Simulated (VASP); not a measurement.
Write the native input for VASP 6.6.1 that does the following.

| Item | Value |
| --- | --- |
| Task | single point |
| Functional | PBE-based screened hybrid with 10 % exact exchange |
| Potentials or basis | VASP PAW PBE potentials, release 64 (Al, N) |
| Cutoff | 520 eV |
| k mesh | 6 × 6 × 2 |
| Occupations | gaussian, width 0.01 eV |
| Spin | no spin polarisation |
| Dipole correction | no |
| Grid for exact exchange (PRECFOCK) | Normal |
| Share of exact exchange | 0.1 |
| Further INCAR settings | ALGO = Normal; EDIFF = 1e-06; NBANDS = 16 |
| Screening parameter | 0.1 1/Å |

Crystal: AlN.

```
Al N
1.0
     3.10669    0.00000    0.00000
    -1.55335    2.69048    0.00000
     0.00000    0.00000    4.97859
Al N
2 2
Cartesian
  0.0000 1.7937 -0.0040
  1.5533 0.8968 2.4853
  0.0000 1.7937 1.8958
  1.5533 0.8968 4.3851
```

One way to write it, as run:

POSCAR

```
AlN
1.0
    3.1066945025      0.0000000000      0.0000000000
   -1.5533472512      2.6904763609      0.0000000000
    0.0000000000      0.0000000000      4.9785885509
Al N
2 2
Direct
    0.3333333333      0.6666666667     -0.0007956041
    0.6666666667      0.3333333333      0.4992043959
    0.3333333333      0.6666666667      0.3807956041
    0.6666666667      0.3333333333      0.8807956041
```

INCAR.step1

```
SYSTEM = AlN
ALGO = Normal
EDIFF = 1E-5
ENCUT = 520
GGA = PE
ISIF = 2
ISMEAR = 0
LASPH = .True.
LREAL = .False.
LWAVE = .True.
NBANDS = 16
NELM = 100
PREC = Accurate
SIGMA = 0.01
```

INCAR.step2

```
SYSTEM = AlN
AEXX = 0.1
ALGO = Normal
EDIFF = 1E-6
ENCUT = 520
GGA = PE
HFSCREEN = 0.1
ISIF = 2
ISMEAR = 0
ISTART = 1
LASPH = .True.
LCHARG = .True.
LELF = .True.
LHFCALC = .True.
LREAL = .False.
LVHAR = .True.
LWAVE = .False.
NBANDS = 16
NELM = 100
PREC = Accurate
PRECFOCK = Normal
SIGMA = 0.01
```

KPOINTS

```
k-points
0
Gamma
  6 6 2
  0 0 0
```

Potentials or basis: VASP PAW PBE potentials, release 64 (Al, N).

Run with:

```console
$ cat potpaw_PBE.64/Al/POTCAR potpaw_PBE.64/N/POTCAR > POTCAR
$ cp INCAR.step1 INCAR
$ mpirun -np 1 vasp_std > vasp.out
$ cp INCAR.step2 INCAR
$ mpirun -np 1 vasp_std > vasp.out
```

It gave:

| Property | Result |
| --- | --- |
| Pressure | 2.2 GPa |
| Largest force | 0.011 eV/Å |
| Band gap on the k mesh | 4.92 eV |

Caveat: the k points lie up to 0.63 Å⁻¹ apart; the PAW data sets were made with another functional, which shifts forces and pressure a little.

Wall time 6.1 min on 1 thread of Intel(R) Xeon(R) Platinum 8488C (Sapphire Rapids) (shared host), peak memory 0.25 GiB.
